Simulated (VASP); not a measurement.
# Gd (Im-3m) in VASP: further runs, part 2 of 2

VASP 6.6.1. The steps go on from the part before.

### Step 3. Single point, PBE, collinear spin, ferromagnetic start

INCAR

```
PREC = Accurate
ENCUT = 520
EDIFF = 1E-6
ISMEAR = -1
SIGMA = 0.05
LREAL = False
LASPH = True
NELM = 150
ALGO = Normal
ISIF = 2
LWAVE = False
LCHARG = False
ISPIN = 2
MAGMOM = 10.5
LORBIT = 11
NUPDOWN = 10.5
LMAXMIX = 6
GGA = PE
NBANDS = 19
```

KPOINTS

```
Automatic mesh
0
Gamma
  8 8 8
```

POSCAR

```
Gd
1.0
   -2.0250000000      2.0250000000      2.0250000000
    2.0250000000     -2.0250000000      2.0250000000
    2.0250000000      2.0250000000     -2.0250000000
Gd
1
Direct
    0.0000000000      0.0000000000      0.0000000000
```

Potentials or basis: VASP PAW PBE potentials, release 64 (Gd).

Command:

```console
$ cat potpaw_PBE.64/Gd/POTCAR > POTCAR
$ mpirun -np 1 vasp_std > vasp.out
```

OUTCAR:

```text
PREC = Accurate
   ENCUT = 520
   EDIFF = 1E-6
   ISMEAR = -1
   LREAL = False
   LASPH = True
   NELM = 150
   ISIF = 2
   ISPIN = 2
   LORBIT = 11
   NUPDOWN = 10.5
   GGA = PE

 ion  position               nearest neighbor table
   1  0.000  0.000  0.000-

  LATTYP: Found a body centered cubic cell.
 ALAT       =     4.0500000000

  Lattice vectors:

 A1 = (  -2.0250000000,   2.0250000000,   2.0250000000)
 A2 = (   2.0250000000,  -2.0250000000,   2.0250000000)
 A3 = (   2.0250000000,   2.0250000000,  -2.0250000000)

Analysis of symmetry for initial positions (statically):
=====================================================================
 Subroutine PRICEL returns:
 Original cell was already a primitive cell.

 Routine SETGRP: Setting up the symmetry group for a
 body centered cubic supercell.

 Subroutine GETGRP returns: Found 48 space group operations
 (whereof 48 operations were pure point group operations)
 out of a pool of 48 trial point group operations.

The static configuration has the point symmetry O_h .

Analysis of symmetry for dynamics (positions and initial velocities):
=====================================================================
 Subroutine PRICEL returns:
 Original cell was already a primitive cell.

 Routine SETGRP: Setting up the symmetry group for a
 body centered cubic supercell.

 Subroutine GETGRP returns: Found 48 space group operations
 (whereof 48 operations were pure point group operations)
 out of a pool of 48 trial point group operations.

The dynamic configuration has the point symmetry O_h .

Analysis of structural, dynamic, and magnetic symmetry:
=====================================================================
 Subroutine PRICEL returns:
 Original cell was already a primitive cell.

 Routine SETGRP: Setting up the symmetry group for a
 body centered cubic supercell.

 Subroutine GETGRP returns: Found 48 space group operations
 (whereof 48 operations were pure point group operations)
 out of a pool of 48 trial point group operations.

[... 131 lines left out ...]
  volume of cell :       33.22
 maximum number of plane-waves:       935
 NGX is ok and might be reduce to    28

 number of electron      18.0000009 magnetization      10.5000012

 Free energy of the ion-electron system (eV)
  ---------------------------------------------------
  ext. energy  EPLUGINS =         0.00000000
  ---------------------------------------------------
  free energy    TOTEN  =        -5.30246660 eV

  energy without entropy =       -5.27094133  energy(sigma->0) =       -5.28670396

 E-fermi : -16.6186     XC(G=0):  -9.9531

 val. band max:        4.8005512548   @ k =   0.5000   0.5000   0.1250
 cond. band min:     -16.6051554806   @ k =   0.5000   0.0000   0.0000
 fundamental gap:    -21.4057067354
 Fermi energy:         4.8421835970

 spin component 1

 k-point     1 :       0.0000    0.0000    0.0000
  band No.  band energies     occupation
      1     -42.9285      1.00000
      2     -19.9449      1.00000
      3     -19.9449      1.00000
      4     -19.9449      1.00000
      5      -2.8735      1.00000
      6      -2.7418      1.00000
[... 517 lines left out ...]
     18      11.9761      0.00000
     19      13.4020      0.00000

 [... further k-points ...]

 spin component 2

 k-point     1 :       0.0000    0.0000    0.0000
  band No.  band energies     occupation
      1     -38.9256      1.00000
      2     -16.5978      0.39785
      3     -16.5978      0.39785
      4     -16.5978      0.39784
      5      -0.4986      0.00000
      6       2.9583      0.00000
[... 517 lines left out ...]
     18      14.5217      0.00000
     19      16.1030      0.00000

 [... further k-points ...]

------------------------ aborting loop because EDIFF is reached ----------------------------------------

  FORCE on cell =-STRESS in cart. coord.  units (eV):
  Direction    XX          YY          ZZ          XY          YZ          ZX
  --------------------------------------------------------------------------------------
  -------------------------------------------------------------------------------------
  Total        0.3739896      0.3739896      0.3739896      0.0000000      0.0000000      0.0000000
  in kB       18.0399384     18.0399384     18.0399384      0.0000000      0.0000000      0.0000000
  external PRESSURE =      18.0399384 kB  Pullay stress =       0.0000000 kB

 VOLUME and BASIS-vectors are now :
 -----------------------------------------------------------------------------
  energy-cutoff  :      520.00
  volume of cell :       33.22
      direct lattice vectors                 reciprocal lattice vectors
    -2.025000000  2.025000000  2.025000000     0.000000000  0.246913580  0.246913580
     2.025000000 -2.025000000  2.025000000     0.246913580  0.000000000  0.246913580
     2.025000000  2.025000000 -2.025000000     0.246913580  0.246913580  0.000000000

 POSITION                                       TOTAL-FORCE (eV/Angst)
 -----------------------------------------------------------------------------------
      0.00000      0.00000      0.00000        -0.000000      0.000000     -0.000000
 -----------------------------------------------------------------------------------
    total drift:                                0.000000     -0.000000      0.000000

  FREE ENERGIE OF THE ION-ELECTRON SYSTEM (eV)
  ---------------------------------------------------
  free  energy   TOTEN  =        -5.3024665990 eV

  energy  without entropy=       -5.2709413291  energy(sigma->0) =       -5.28670396

 total charge

# of ion       s       p       d       f       tot
--------------------------------------------------
    1        2.028   5.332   0.914   6.915  15.188

 magnetization (x)

# of ion       s       p       d       f       tot
--------------------------------------------------
    1        0.056   0.259   0.914   6.915   8.143
```

OSZICAR:

```text
N       E                     dE             d eps       ncg     rms          rms(c)
DAV:   1     0.112803454461E+03    0.11280E+03   -0.68867E+03  2861   0.504E+03
DAV:   2     0.116359943007E+02   -0.10117E+03   -0.96265E+02  2750   0.417E+02
DAV:   3    -0.180186848189E+01   -0.13438E+02   -0.13134E+02  3322   0.982E+01
DAV:   4    -0.343512419537E+01   -0.16333E+01   -0.16193E+01  4344   0.265E+01
DAV:   5    -0.350434411336E+01   -0.69220E-01   -0.69099E-01  3719   0.625E+00    0.451E+01
DAV:   6    -0.429307567213E+01   -0.78873E+00   -0.10959E+01  3056   0.118E+02    0.538E+01
DAV:   7    -0.500866760034E+01   -0.71559E+00   -0.56998E-01  3652   0.853E+00    0.359E+01
DAV:   8    -0.529708929225E+01   -0.28842E+00   -0.76975E-02  3591   0.342E+00    0.177E+01
DAV:   9    -0.530289362203E+01   -0.58043E-02   -0.16432E-02  3472   0.110E+00    0.102E+01
DAV:  10    -0.530329416479E+01   -0.40054E-03   -0.16372E-02  3352   0.178E+00    0.572E+00
DAV:  11    -0.530257083795E+01    0.72333E-03   -0.28099E-03  3222   0.418E-01    0.130E+00
DAV:  12    -0.530259628279E+01   -0.25445E-04   -0.81407E-04  3522   0.356E-01    0.105E+00
DAV:  13    -0.530249021348E+01    0.10607E-03   -0.95851E-05  3331   0.117E-01    0.547E-01
DAV:  14    -0.530246558189E+01    0.24632E-04   -0.45038E-05  3337   0.681E-02    0.174E-01
DAV:  15    -0.530246909484E+01   -0.35130E-05   -0.10347E-05  3814   0.215E-02    0.289E-01
DAV:  16    -0.530246658174E+01    0.25131E-05   -0.59626E-06  3306   0.237E-02    0.373E-02
DAV:  17    -0.530246659900E+01   -0.17260E-07   -0.52195E-07  2477   0.682E-03
   1 F= -.53024666E+01 E0= -.52867040E+01  d E =-.315253E-01  mag=    10.5000
```

It took 28 s on 1 thread of AMD EPYC 9R45 (Zen 5), shared host; peak memory 0.16 GiB.

What came out:

```
Free energy                                           : -5.3025 eV
Pressure                                              : 1.8 GPa
Net moment                                            : 10.50 μB per cell
Site moments                                          : Gd +8.14 μB
Valence electrons inside the program's atomic spheres : Gd 15.19
```

Caveat: spin-orbit coupling is left out, which moves the levels of the heavy elements; the total moment is fixed, so each spin has its own Fermi level and the state may be an excited one; semilocal functionals describe open f shells poorly, which spoils levels, moments and volumes. The state reached can hang on the start; a lower one may exist.
